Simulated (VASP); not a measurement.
Set up this calculation in VASP 6.6.1, as the native input.

* Task: single point
* Functional: PBE
* Potentials or basis: VASP PAW PBE potentials, release 64 (P, C)
* Cutoff: 600 eV
* k mesh: 4 × 4 × 4
* Occupations: gaussian, width 0.1 eV
* Spin: no spin polarisation
* Dipole correction: no
* Further INCAR settings: ALGO = Normal; EDIFF = 1e-06; NBANDS = 22

The structure of PC2 lies in POSCAR:

```
PC2
1.0
    2.3221287982     -4.0916960976      0.0000000000
    2.3221287982      4.0916960976      0.0000000000
   -1.4384192935      0.0000000000      4.0580178070
P C
2 4
Direct
    0.7686884592      0.7686884592      0.8182639258
    0.2313115408      0.2313115408      0.1817360742
    0.4642987559      0.8312586173      0.9807844415
    0.5357012441      0.1687413827      0.0192155585
    0.1687413827      0.5357012441      0.0192155585
    0.8312586173      0.4642987559      0.9807844415
```

The input as run:

INCAR

```
SYSTEM = PC2
ALGO = Normal ; EDIFF = 1E-6
ENCUT = 600 ; GGA = PE
GGA_COMPAT = .False. ; ISIF = 2
ISMEAR = 0 ; LASPH = .True.
LCHARG = .False. ; LREAL = .False.
LWAVE = .False. ; NBANDS = 22
NELM = 120 ; PREC = Accurate
SIGMA = 0.1
```

KPOINTS

```
k-points
0
Gamma
  4 4 4
  0 0 0
```

Potentials or basis: VASP PAW PBE potentials, release 64 (P, C).

Launch:

```bash
$ cat potpaw_PBE.64/P/POTCAR potpaw_PBE.64/C/POTCAR > POTCAR
$ mpirun -np 1 vasp_std > vasp.out
```

Results of the run:

```yaml
Pressure: -0.3 GPa
Largest_force: 0.146 eV/Å
Band_gap_on_the_k_mesh: zero (bands 13 and 14 overlap by 0.86 eV)
```

Caveat: the k points lie up to 0.41 Å⁻¹ apart, too coarse for converged energies and pressures of a metal.

Run time: 41 s on 1 thread of Intel Xeon 8481C (shared host), peak memory 0.23 GiB.
